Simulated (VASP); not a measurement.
# ZnSe (F-43m) in VASP: further runs, part 2 of 2

VASP 6.6.1. Earlier steps stand in the parts before.

### Step 4. Vibrations by perturbation theory, LDA

This run uses another cell than the first one, of 21.57 Å³/atom.

INCAR reads:

```
SYSTEM = ZnSe
PREC     = Accurate       ! precision mode
ENCUT    = 520            ! plane-wave cutoff, eV
EDIFF    = 1E-8           ! SCF threshold, eV
ISMEAR   = 0              ! smearing method
SIGMA    = 0.01           ! smearing width, eV
LREAL    = .FALSE.        ! projectors in reciprocal space
LASPH    = .TRUE.         ! aspherical terms in the spheres
NELM     = 100            ! most SCF steps
ALGO     = Normal         ! electronic algorithm
ISIF     = 2              ! what is computed and relaxed
LWAVE    = .FALSE.        ! write WAVECAR
LCHARG   = .FALSE.        ! write CHGCAR
GGA      = CA             ! functional
NBANDS   = 16             ! bands
IBRION   = 8              ! ionic algorithm
NSW      = 1              ! ionic steps
```

KPOINTS reads:

```
regular mesh
0
G
  8 8 8
  0 0 0
```

POSCAR reads:

```
ZnSe
1.0
    0.0000000000      2.7837590411      2.7837590411
    2.7837590411      0.0000000000      2.7837590411
    2.7837590411      2.7837590411      0.0000000000
Zn Se
1 1
Direct
    0.0000000000      0.0000000000      0.0000000000
    0.7500000000      0.7500000000      0.7500000000
```

Potentials or basis: VASP PAW LDA potentials, release 64 (Zn, Se).

On the command line:

```sh
> cat potpaw_LDA.64/Zn/POTCAR potpaw_LDA.64/Se/POTCAR > POTCAR
> mpirun -np 1 vasp_std > vasp.out
```

OUTCAR:

```text
SYSTEM = ZnSe
   PREC = Accurate
   ENCUT = 520
   EDIFF = 1E-8
   ISMEAR = 0
   LREAL = .FALSE.
   LASPH = .TRUE.
   NELM = 100
   ISIF = 2
   GGA = CA
   IBRION = 8
   NSW = 1

 ion  position               nearest neighbor table
   1  0.000  0.000  0.000-   2 2.41   2 2.41   2 2.41   2 2.41
   2  0.750  0.750  0.750-   1 2.41   1 2.41   1 2.41   1 2.41

  LATTYP: Found a face centered cubic cell.
 ALAT       =     5.5675180822

  Lattice vectors:

 A1 = (   0.0000000000,   2.7837590411,   2.7837590411)
 A2 = (   2.7837590411,   0.0000000000,   2.7837590411)
 A3 = (   2.7837590411,   2.7837590411,   0.0000000000)

Analysis of symmetry for initial positions (statically):
=====================================================================
 Subroutine PRICEL returns:
 Original cell was already a primitive cell.

 Routine SETGRP: Setting up the symmetry group for a
 face centered cubic supercell.

 Subroutine GETGRP returns: Found 24 space group operations
 (whereof 24 operations were pure point group operations)
 out of a pool of 48 trial point group operations.

The static configuration has the point symmetry T_d .

Analysis of symmetry for dynamics (positions and initial velocities):
=====================================================================
 Subroutine PRICEL returns:
 Original cell was already a primitive cell.

 Routine SETGRP: Setting up the symmetry group for a
 face centered cubic supercell.

 Subroutine GETGRP returns: Found 24 space group operations
 (whereof 24 operations were pure point group operations)
[... 642 lines left out ...]
    total drift:                                0.000000      0.000000     -0.000000

  FREE ENERGIE OF THE ION-ELECTRON SYSTEM (eV)
  ---------------------------------------------------
  free  energy   TOTEN  =        -7.3717215912 eV

  energy  without entropy=       -7.3717215912  energy(sigma->0) =       -7.37172159

[... ionic steps 2 to 3 ...]

--------------------------------------- Ionic step        4  -------------------------------------------

------------------------ aborting loop because EDIFF is reached ----------------------------------------

[... ionic steps 5 to 6 ...]

--------------------------------------- Ionic step        7  -------------------------------------------

 Free energy of the ion-electron system (eV)
  ---------------------------------------------------
  ---------------------------------------------------
  free energy    TOTEN  =        -0.08237862 eV

  energy without entropy =       -0.08237862

------------------------ aborting loop because EDIFF is reached ----------------------------------------

 INTERNAL STRAIN TENSOR  FOR ION    2  DIRECTION 1   (eV/Angst):
 -----------------------------------------------------------------------------
    -0.02168  0.00000  0.00000
     0.00000  0.01683  6.29346
     0.00000  6.29346  0.01683

 INTERNAL STRAIN TENSOR FOR ION    2 for displacements in x,y,z  (eV/Angst):
          X           Y           Z          XY          YZ          ZX
  --------------------------------------------------------------------------------
  x    -0.00000     0.00000     0.00000     0.00000     6.29346     0.00000
  y     0.00000     0.00000     0.00000     0.00000     0.00000     6.29346
  z     0.00000     0.00000    -0.00000     6.29346     0.00000     0.00000

 SECOND DERIVATIVES (NOT SYMMETRIZED)
 ------------------------------------
               1X          1Y          1Z          2X          2Y          2Z
  1X    -6.297175    0.000000    0.000000    6.297175    0.000000    0.000000
  1Y     0.000000   -6.297175    0.000000    0.000000    6.297175    0.000000
  1Z     0.000000    0.000000   -6.297175    0.000000    0.000000    6.297175
  2X     6.375720    0.000000    0.000000   -6.375720    0.000000    0.000000
  2Y     0.000000    6.375720    0.000000    0.000000   -6.375720    0.000000
  2Z     0.000000    0.000000    6.375720    0.000000    0.000000   -6.375720

 Eigenvectors and eigenvalues of the dynamical matrix
 ----------------------------------------------------

   1 f  =    6.578067 THz    41.331216 2PiTHz  219.420706 cm-1    27.204688 meV
             X         Y         Z           dx          dy          dz
      0.000000  0.000000  0.000000     0.737516   -0.000000    0.000000
      4.175639  4.175639  4.175639    -0.675330    0.000000    0.000000
[... 21 lines left out ...]
   6 f/i=    0.020306 THz     0.127588 2PiTHz    0.677346 cm-1     0.083980 meV
             X         Y         Z           dx          dy          dz
      0.000000  0.000000  0.000000     0.450046   -0.232565    0.446590
      4.175639  4.175639  4.175639     0.491487   -0.253980    0.487713

--------------------------------------------------------------------------------------------------------

 ELASTIC MODULI CONTR FROM IONIC RELAXATION (kBar)
 Direction    XX          YY          ZZ          XY          YZ          ZX
 --------------------------------------------------------------------------------
 XX          -0.0000      0.0000      0.0000     -0.0000      0.0000     -0.0000
 YY           0.0000     -0.0000     -0.0000     -0.0000     -0.0000     -0.0000
 ZZ           0.0000     -0.0000     -0.0000      0.0000     -0.0000     -0.0000
 XY          -0.0000     -0.0000      0.0000   -232.5294      0.0000      0.0000
 YZ           0.0000     -0.0000     -0.0000      0.0000   -232.5294      0.0000
 ZX          -0.0000     -0.0000     -0.0000      0.0000      0.0000   -232.5294
 --------------------------------------------------------------------------------
```

stdout:

```text
POSCAR found type information on POSCAR ZnSe
 POSCAR found :  2 types and       2 ions
 scaLAPACK will be used
 LDA part: xc-table for (Slater(with rela. corr.)+CA(PZ))
 , standard interpolation
 POSCAR, INCAR and KPOINTS ok, starting setup
 FFT: planning ... GRIDC
 FFT: planning ... GRID_SOFT
 FFT: planning ... GRID
 WAVECAR not read
 entering main loop
 Linear response reoptimize wavefunctions to high precision
 Linear response DOF=           2
 Linear response progress:
 first order change of Fermi-energy  -0.39891E-04
 force on displaced ion       1 direction 1 :  -6.297   0.000   0.000
 Linear response progress:
 first order change of Fermi-energy   0.28347E-03
 force on displaced ion       2 direction 1 :  -6.376  -0.000  -0.000
 Linear response finished
```

It took 3.2 min on 1 thread of Intel Xeon Platinum 8259CL at 2.50GHz (Skylake/Cascade Lake), shared host; peak memory 0.29 GiB.

Results:

```yaml
Highest_phonon_frequency_at_Γ_LO-TO_splitting_left_out: 219 cm⁻¹
```

Phonon frequencies in cm⁻¹ (negative: imaginary):
```tsv
q point	frequencies
(0.000, 0.000, 0.000)	-1 -1 -1 219 219 219
```

### Step 5. Vibrations by perturbation theory, LDA

This run uses another cell than the first one, of 21.57 Å³/atom.

INCAR reads:

```
ALGO     = Normal         # electronic algorithm
EDIFF    = 1E-8           # SCF threshold, eV
ENCUT    = 520            # plane-wave cutoff, eV
IBRION   = 8              # ionic algorithm
ISIF     = 2              # what is computed and relaxed
ISMEAR   = 0              # smearing method
LASPH    = T              # aspherical terms in the spheres
LCHARG   = F              # write CHGCAR
LEPSILON = T              # dielectric tensor by DFPT
LREAL    = F              # projectors in reciprocal space
LWAVE    = F              # write WAVECAR
NBANDS   = 16             # bands
NELM     = 100            # most SCF steps
NSW      = 1              # ionic steps
PREC     = Accurate       # precision mode
SIGMA    = 0.01           # smearing width, eV
```

KPOINTS reads:

```
k-points
0
Gamma
  8 8 8
```

POSCAR is that of step 4.

Potentials or basis: VASP PAW LDA potentials, release 64 (Zn, Se).

On the command line:

```sh
> cat potpaw_LDA.64/Zn/POTCAR potpaw_LDA.64/Se/POTCAR > POTCAR
> mpirun -np 1 vasp_std > vasp.out
```

OUTCAR:

```text
EDIFF = 1E-8
   ENCUT = 520
   IBRION = 8
   ISIF = 2
   ISMEAR = 0
   LASPH = T
   LEPSILON = T
   LREAL = F
   NELM = 100
   NSW = 1
   PREC = Accurate

 ion  position               nearest neighbor table
   1  0.000  0.000  0.000-   2 2.41   2 2.41   2 2.41   2 2.41
   2  0.750  0.750  0.750-   1 2.41   1 2.41   1 2.41   1 2.41

  LATTYP: Found a face centered cubic cell.
 ALAT       =     5.5675180822

  Lattice vectors:

 A1 = (   0.0000000000,   2.7837590411,   2.7837590411)
 A2 = (   2.7837590411,   0.0000000000,   2.7837590411)
 A3 = (   2.7837590411,   2.7837590411,   0.0000000000)

Analysis of symmetry for initial positions (statically):
=====================================================================
 Subroutine PRICEL returns:
 Original cell was already a primitive cell.

 Routine SETGRP: Setting up the symmetry group for a
 face centered cubic supercell.

 Subroutine GETGRP returns: Found 24 space group operations
[... 754 lines left out ...]
 ------------------------------------
               1X          1Y          1Z          2X          2Y          2Z
  1X    -6.297174    0.000000    0.000000    6.297174    0.000000    0.000000
  1Y     0.000000   -6.297174    0.000000    0.000000    6.297174    0.000000
  1Z     0.000000    0.000000   -6.297174    0.000000    0.000000    6.297174
  2X     6.375720    0.000000    0.000000   -6.375720    0.000000    0.000000
  2Y     0.000000    6.375720    0.000000    0.000000   -6.375720    0.000000
  2Z     0.000000    0.000000    6.375720    0.000000    0.000000   -6.375720

 Eigenvectors and eigenvalues of the dynamical matrix
 ----------------------------------------------------

   1 f  =    6.578067 THz    41.331213 2PiTHz  219.420694 cm-1    27.204687 meV
             X         Y         Z           dx          dy          dz
      0.000000  0.000000  0.000000     0.000000    0.737516    0.000000
      4.175639  4.175639  4.175639     0.000000   -0.675330    0.000000
[... 21 lines left out ...]
   6 f/i=    0.020307 THz     0.127590 2PiTHz    0.677357 cm-1     0.083981 meV
             X         Y         Z           dx          dy          dz
      0.000000  0.000000  0.000000     0.000000    0.000000   -0.675330
      4.175639  4.175639  4.175639     0.000000    0.000000   -0.737516

--------------------------------------------------------------------------------------------------------

 MACROSCOPIC STATIC DIELECTRIC TENSOR IONIC CONTRIBUTION
 ------------------------------------------------------
           2.662795     0.000000     0.000000
           0.000000     2.662795     0.000000
           0.000000     0.000000     2.662795
 ------------------------------------------------------

 ELASTIC MODULI CONTR FROM IONIC RELAXATION (kBar)
 Direction    XX          YY          ZZ          XY          YZ          ZX
 --------------------------------------------------------------------------------
 XX          -0.0000     -0.0000     -0.0000     -0.0000      0.0000     -0.0000
 YY          -0.0000     -0.0000     -0.0000     -0.0000     -0.0000      0.0000
 ZZ          -0.0000     -0.0000     -0.0000      0.0000     -0.0000     -0.0000
 XY          -0.0000     -0.0000      0.0000   -232.5296      0.0000      0.0000
 YZ           0.0000     -0.0000     -0.0000      0.0000   -232.5296      0.0000
 ZX          -0.0000      0.0000     -0.0000      0.0000      0.0000   -232.5296
 --------------------------------------------------------------------------------

 PIEZOELECTRIC TENSOR IONIC CONTR  for field in x, y, z        (C/m^2)
          XX          YY          ZZ          XY          YZ          ZX
  --------------------------------------------------------------------------------
  x     0.00000    -0.00000    -0.00000     0.00000    -0.74042    -0.00000
  y    -0.00000    -0.00000    -0.00000     0.00000    -0.00000    -0.74042
  z    -0.00000    -0.00000    -0.00000    -0.74042    -0.00000    -0.00000
```

stdout:

```text
POSCAR found type information on POSCAR ZnSe
 POSCAR found :  2 types and       2 ions
 scaLAPACK will be used
 LDA part: xc-table for (Slater(with rela. corr.)+CA(PZ))
 , standard interpolation
 POSCAR, INCAR and KPOINTS ok, starting setup
 FFT: planning ... GRIDC
 FFT: planning ... GRID_SOFT
 FFT: planning ... GRID
 WAVECAR not read
 entering main loop
[... 23 lines left out ...]
  Direction:   3
 dielectric tensor                  component  3 :     1.452     1.295     8.072
 Linear response DOF=           2
 Linear response progress:
 first order change of Fermi-energy  -0.39891E-04
 force on displaced ion       1 direction 1 :  -6.297  -0.000  -0.000
 Born effective charge ion    1 direction 1 :   1.977   0.000   0.000
 Linear response progress:
 first order change of Fermi-energy   0.28347E-03
 force on displaced ion       2 direction 1 :  -6.376   0.000   0.000
 Born effective charge ion    2 direction 1 :  -2.033   0.000   0.000
 Born effective charges drift removed
 Linear response finished
```

Wall time 8.5 min (1 thread of Intel Xeon Platinum 8259CL at 2.50GHz (Skylake/Cascade Lake), shared host); peak memory 0.3 GiB.

What came out:

```
Electronic dielectric tensor (diagonal)                 : 8.07
Born charges (mean of the diagonal)                     : Zn +2.01; Se -2.01 e
Highest phonon frequency at Γ, LO-TO splitting left out : 219 cm⁻¹
```

Phonon frequencies in cm⁻¹ (negative: imaginary):
| q point | frequencies |
| --- | --- |
| (0.000, 0.000, 0.000) | -1 -1 -1 219 219 219 |

Electronic dielectric tensor:
```
8.07 0.00 0.00
0.00 8.07 0.00
0.00 0.00 8.07
```

Born effective charge tensors (e):
atom 1, Zn
```
2.01 0.00 0.00
0.00 2.01 0.00
0.00 0.00 2.01
```
atom 2, Se
```
-2.01  0.00  0.00
 0.00 -2.01  0.00
 0.00  0.00 -2.01
```

### Step 6. Vibrations by perturbation theory, LDA

This run uses another cell than the first one, of 21.57 Å³/atom.

INCAR reads:

```
PREC     = Accurate       # precision mode
ENCUT    = 520            # plane-wave cutoff, eV
EDIFF    = 1E-8           # SCF threshold, eV
ISMEAR   = 0              # smearing method
SIGMA    = 0.01           # smearing width, eV
LREAL    = False          # projectors in reciprocal space
LASPH    = True           # aspherical terms in the spheres
NELM     = 100            # most SCF steps
ALGO     = Normal         # electronic algorithm
ISIF     = 2              # what is computed and relaxed
LWAVE    = False          # write WAVECAR
LCHARG   = True           # write CHGCAR
NBANDS   = 16             # bands
IBRION   = 8              # ionic algorithm
NSW      = 1              # ionic steps
```

KPOINTS reads:

```
Automatic mesh
0
Gamma
  8 8 8
```

POSCAR is that of step 5.

Potentials or basis: VASP PAW LDA potentials, release 64 (Zn, Se).

On the command line:

```sh
> cat potpaw_LDA.64/Zn/POTCAR potpaw_LDA.64/Se/POTCAR > POTCAR
> mpirun -np 1 vasp_std > vasp.out
```

OUTCAR:

```text
PREC = Accurate
   ENCUT = 520
   EDIFF = 1E-8
   ISMEAR = 0
   LREAL = False
   LASPH = True
   NELM = 100
   ISIF = 2
   IBRION = 8
   NSW = 1

 ion  position               nearest neighbor table
   1  0.000  0.000  0.000-   2 2.41   2 2.41   2 2.41   2 2.41
   2  0.750  0.750  0.750-   1 2.41   1 2.41   1 2.41   1 2.41

  LATTYP: Found a face centered cubic cell.
 ALAT       =     5.5675180822

  Lattice vectors:

 A1 = (   0.0000000000,   2.7837590411,   2.7837590411)
 A2 = (   2.7837590411,   0.0000000000,   2.7837590411)
[... 710 lines left out ...]
               1X          1Y          1Z          2X          2Y          2Z
  1X    -6.297175    0.000000    0.000000    6.297175    0.000000    0.000000
  1Y     0.000000   -6.297175    0.000000    0.000000    6.297175    0.000000
  1Z     0.000000    0.000000   -6.297175    0.000000    0.000000    6.297175
  2X     6.375720    0.000000    0.000000   -6.375720    0.000000    0.000000
  2Y     0.000000    6.375720    0.000000    0.000000   -6.375720    0.000000
  2Z     0.000000    0.000000    6.375720    0.000000    0.000000   -6.375720

 Eigenvectors and eigenvalues of the dynamical matrix
 ----------------------------------------------------

   1 f  =    6.578067 THz    41.331216 2PiTHz  219.420706 cm-1    27.204688 meV
             X         Y         Z           dx          dy          dz
      0.000000  0.000000  0.000000     0.737516   -0.000000    0.000000
      4.175639  4.175639  4.175639    -0.675330    0.000000    0.000000
[... 21 lines left out ...]
   6 f/i=    0.020306 THz     0.127588 2PiTHz    0.677346 cm-1     0.083980 meV
             X         Y         Z           dx          dy          dz
      0.000000  0.000000  0.000000     0.450046   -0.232565    0.446590
      4.175639  4.175639  4.175639     0.491487   -0.253980    0.487713

--------------------------------------------------------------------------------------------------------

 ELASTIC MODULI CONTR FROM IONIC RELAXATION (kBar)
 Direction    XX          YY          ZZ          XY          YZ          ZX
 --------------------------------------------------------------------------------
 XX          -0.0000      0.0000      0.0000     -0.0000      0.0000     -0.0000
 YY           0.0000     -0.0000     -0.0000     -0.0000     -0.0000     -0.0000
 ZZ           0.0000     -0.0000     -0.0000      0.0000     -0.0000     -0.0000
 XY          -0.0000     -0.0000      0.0000   -232.5294      0.0000      0.0000
 YZ           0.0000     -0.0000     -0.0000      0.0000   -232.5294      0.0000
 ZX          -0.0000     -0.0000     -0.0000      0.0000      0.0000   -232.5294
 --------------------------------------------------------------------------------
```

stdout:

```text
POSCAR found type information on POSCAR ZnSe
 POSCAR found :  2 types and       2 ions
 scaLAPACK will be used
 LDA part: xc-table for (Slater(with rela. corr.)+CA(PZ))
 , standard interpolation
 POSCAR, INCAR and KPOINTS ok, starting setup
 FFT: planning ... GRIDC
 FFT: planning ... GRID_SOFT
 FFT: planning ... GRID
 WAVECAR not read
 entering main loop
 Linear response reoptimize wavefunctions to high precision
 Linear response DOF=           2
 Linear response progress:
 first order change of Fermi-energy  -0.39891E-04
 force on displaced ion       1 direction 1 :  -6.297   0.000   0.000
 Linear response progress:
 first order change of Fermi-energy   0.28347E-03
 force on displaced ion       2 direction 1 :  -6.376  -0.000  -0.000
 Linear response finished
```

Run time: 3.1 min. Hardware: 1 thread of Intel Xeon Platinum 8259CL at 2.50GHz (Skylake/Cascade Lake), shared host; peak memory 0.29 GiB.

What came out:

```
Highest phonon frequency at Γ, LO-TO splitting left out : 219 cm⁻¹
```

Phonon frequencies in cm⁻¹ (negative: imaginary):
```
              q point           frequencies
(0.000, 0.000, 0.000)  -1 -1 -1 219 219 219
```
